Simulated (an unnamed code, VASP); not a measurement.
**One calculation of In2BiP, two programs**

```
CELL_PARAMETERS angstrom
4.56215 0.00000 0.00000
0.00000 4.56215 0.00000
0.00000 0.00000 12.96263
ATOMIC_POSITIONS crystal
P 0.50000 0.00000 0.10745
P 0.00000 0.50000 0.89255
In 0.50000 0.50000 0.00000
In 0.00000 0.00000 0.78417
In 0.50000 0.50000 0.50000
In 0.00000 0.00000 0.21583
Bi 0.50000 0.00000 0.64166
Bi 0.00000 0.50000 0.35834
```

Alike in both runs: task single point; functional PBE; k mesh 6 × 6 × 2; occupations fermi-dirac, width 0.02 eV; no spin polarisation.

```csv
,VASP,unnamed code
version,VASP 6.6.1,unnamed code
potentials or method,"VASP PAW PBE potentials, release 64 (P, In_d, Bi_d)","plane waves, PAW"
plane-wave cutoff (eV),520,420
valence electrons in the cell,92,92
```

```csv
,VASP,unnamed code,unnamed code less VASP
pressure (GPa),-1.2,-1.1,+0.04
```

With one functional, cell and mesh, what is left measures potentials, basis and numerics.

Neither program's run includes spin-orbit coupling.

Cost of the runs:

|  | VASP | unnamed code |
| --- | --- | --- |
| wall time | not given | 9.9 s |
| run on | 1 core | 2 threads |
| processor | Intel Xeon Platinum 8259CL (Skylake/Cascade Lake) | Arm Neoverse V2 |
| launch command | `mpirun -np 1 vasp_std > vasp.out` | `dft run input.yaml --threads 2 --pin off --max-ram 3686MiB --backend cpu --events-out ev --progress --plain --runs-dir out` |

Each run was timed once on a host shared with other jobs, which can slow it. A time includes anything else that the run computed. The unnamed code was a development build. These times show the scale of the cost.
